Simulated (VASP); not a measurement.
A run of VASP 6.6.1 is set up as follows.

File INCAR:

```
PREC     = Accurate       # precision mode
ENCUT    = 520            # plane-wave cutoff, eV
EDIFF    = 1E-7           # SCF threshold, eV
ISMEAR   = -1             # smearing method
SIGMA    = 0.06122561905347299 # smearing width, eV
LREAL    = F              # projectors in reciprocal space
LASPH    = T              # aspherical terms in the spheres
NELM     = 80             # most SCF steps
ALGO     = Normal         # electronic algorithm
ISIF     = 2              # what is computed and relaxed
LWAVE    = F              # write WAVECAR
LCHARG   = F              # write CHGCAR
GGA      = PE             # functional
NBANDS   = 20             # bands
```

Contents of KPOINTS:

```
Automatic mesh
0
Gamma
  21 21 21
```

The input POSCAR:

```
MnO2
1.0
    0.0000000000      2.2786777431      2.2786777431
    2.2786777431      0.0000000000      2.2786777431
    2.2786777431      2.2786777431      0.0000000000
Mn O
1 2
Direct
    0.0000000000      0.0000000000      0.0000000000
    0.2500000000      0.2500000000      0.2500000000
    0.7500000000      0.7500000000      0.7500000000
```

Potentials or basis: VASP PAW PBE potentials, release 64 (Mn_pv, O).

Run with:

```bash
$ cat potpaw_PBE.64/Mn_pv/POTCAR potpaw_PBE.64/O/POTCAR > POTCAR
$ mpirun -np 1 vasp_std > vasp.out
```

(1) Predict the pressure.

(2) What does it give for the band gap on the k mesh?

## Answers

(1) 13.5 GPa.

(2) zero (an odd number of electrons rules out a gap without spin polarisation).

Caveat: the cell stands under pressure; an odd number of electrons without spin polarisation forces a metal; a magnetic or distorted state may lie lower; the run has no spin polarisation; semilocal functionals often make such compounds metallic where correlation or magnetic order opens a gap, which also shifts bond lengths.

The PBE single point behind this (3 atoms in its input) needed 3 min (wall time) on one MPI rank of Intel Xeon 8259CL. The host was shared with other jobs.
